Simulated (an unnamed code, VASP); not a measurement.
## Li in VASP and in the unnamed code

```xyz
3
Lattice="1.5188 0.8769 7.4334 -1.5188 0.8769 7.4334 0.0000 -1.7538 7.4334" Properties=species:S:1:pos:R:3 pbc="T T T"
Li    0.0000    0.0000    0.0000
Li    0.0000    0.0000    4.9506
Li    0.0000    0.0000   17.3495
```

Change from the starting cell: volume scaled by 0.94.

Alike in both runs: task single point; functional PBE; k mesh 12 × 12 × 12; occupations fermi-dirac, width 0.05 eV; no spin polarisation.

```csv
,VASP,unnamed code
version,VASP 6.6.1,unnamed code
potentials or method,"VASP PAW PBE potentials, release 64 (Li_sv), cutoff 520 eV","all-electron LAPW, scalar-relativistic"
```

```tsv
	VASP	unnamed code	unnamed code less VASP
rms of the force components (eV/Å)	0.005	0.005	0.0000
```

Atom by atom the forces differ by 0.000 eV/Å (rms over components). The unnamed code ran all-electron here, and VASP with PAW potentials.

Noted on VASP's run: the cutoff is under 1.25 times that of the potentials, so the pressure is a little rough.

Time and hardware:

- unnamed code: 4.3 s of wall time on 1 thread of an Intel Xeon 6975P-C (Granite Rapids), started by `dft run input.yaml --threads 1 --pin off --max-ram 6144MiB --backend cpu --events-out ev --progress --plain --runs-dir out`.

Each run was timed once on a shared host, so it is rough. A time includes anything else that the run computed. The unnamed code was a development build.
